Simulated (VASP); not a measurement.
Input of a VASP 6.6.1 run:

File INCAR:

```
PREC = Accurate ; ENCUT = 520
EDIFF = 1E-6 ; ISMEAR = -1
SIGMA = 0.01 ; LREAL = Auto
LASPH = True ; NELM = 80
ALGO = Normal ; ISIF = 2
LWAVE = False ; LCHARG = False
GGA = PE ; IBRION = 2
NSW = 90 ; EDIFFG = -0.02
NELECT = 136.0
```

KPOINTS

```
Automatic mesh
0
Gamma
  1 1 1
  0.25 0.25 0.25
```

File POSCAR:

```
Si12N16O
1.0
    7.6633883300      0.0000000000      0.0000000000
   -3.8316941700      6.6366889800      0.0000000000
    0.0000000000      0.0000000000      5.8522780000
Si N O
12 16 1
Direct
    0.2310993400      0.8249884700      0.3750000000
    0.4061108600      0.2310993400      0.1250000000
    0.8249884700      0.5938891400      0.1250000000
    0.1750115300      0.4061108600      0.3750000000
    0.5938891400      0.7689006600      0.3750000000
    0.7689006600      0.1750115300      0.1250000000
    0.2310993400      0.8249884700      0.8750000000
    0.4061108600      0.2310993400      0.6250000000
    0.8249884700      0.5938891400      0.6250000000
    0.1750115300      0.4061108600      0.8750000000
    0.5938891400      0.7689006600      0.8750000000
    0.7689006600      0.1750115300      0.6250000000
    0.3333333300      0.6666666700      0.3750000000
    0.6666666700      0.3333333300      0.1250000000
    0.9691753800      0.6699950300      0.3750000000
    0.2991803500      0.9691753800      0.1250000000
    0.6699950300      0.7008196500      0.1250000000
    0.3300049700      0.2991803500      0.3750000000
    0.0308246200      0.3300049700      0.1250000000
    0.7008196500      0.0308246200      0.3750000000
    0.3333333300      0.6666666700      0.8750000000
    0.6666666700      0.3333333300      0.6250000000
    0.9691753800      0.6699950300      0.8750000000
    0.2991803500      0.9691753800      0.6250000000
    0.6699950300      0.7008196500      0.6250000000
    0.3300049700      0.2991803500      0.8750000000
    0.0308246200      0.3300049700      0.6250000000
    0.7008196500      0.0308246200      0.8750000000
    0.0000000000      0.0000000000      0.0000000000
```

Potentials or basis: VASP PAW PBE potentials, release 64 (Si, N, O).

The run is started by

```console
$ cat potpaw_PBE.64/Si/POTCAR potpaw_PBE.64/N/POTCAR potpaw_PBE.64/O/POTCAR > POTCAR
$ mpirun -np 1 vasp_std > vasp.out
```

(1) What does it give for the energy gained by relaxing?

Results:

(1) 54.5 meV/atom.

Caveat: the cell carries a net charge on a neutralising background, which shifts energy and pressure.

The PBE relaxation behind this (29 atoms in its input) took 36 min on one MPI rank of Intel Xeon 8259CL. The host was shared, so the time is rough.
